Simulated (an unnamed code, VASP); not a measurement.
HfSi3: VASP beside the unnamed code

```
Hf Si
1.0
     4.06750    0.00000    0.00000
     0.00000    4.06750    0.00000
     0.00000    0.00000    4.06750
Hf Si
1 3
Cartesian
  0.0000 0.0000 0.0000
  0.0000 2.0337 2.0337
  2.0337 0.0000 2.0337
  2.0337 2.0337 0.0000
```

Alike in both runs: task single point; functional PBE; k mesh 6 × 6 × 6; occupations fermi-dirac, width 0.04 eV; no spin polarisation.

|  | VASP | unnamed code |
| --- | --- | --- |
| version | VASP 6.6.1 | unnamed code |
| potentials or method | VASP PAW PBE potentials, release 64 (Hf_pv, Si) | PAW plane waves |
| plane-wave cutoff (eV) | 500 | 420 |
| valence electrons in the cell | 22 | 38 |

```csv
,VASP,unnamed code,unnamed code less VASP
gap on the k mesh at the Fermi level (eV),none,none,-
pressure (GPa),-6.5,-6.2,+0.29
```

A gap of «none» marks a metal or a gap that the smearing closes. VASP's potentials hold 22 valence electrons a cell and the unnamed code's 38, so a difference there can come from the potentials and not from the codes.

Spin-orbit coupling is off throughout.

Cost of the runs:

|  | VASP | unnamed code |
| --- | --- | --- |
| wall time | not given | 1.3 s |
| run on | 1 core | 1 thread |
| processor | Intel Xeon Platinum 8375C (Ice Lake) | Intel Xeon 6975P-C (Granite Rapids) |
| launch command | `mpirun -np 1 vasp_std > vasp.out` | `dft run input.yaml --threads 1 --pin off --max-ram 2560MiB --backend cpu --events-out ev --progress --plain --runs-dir out` |

Each time is that of a single run on a shared host, so it is rough. A run may also have computed things that aren't shown. The unnamed code was a development build. These times show the scale of the cost.
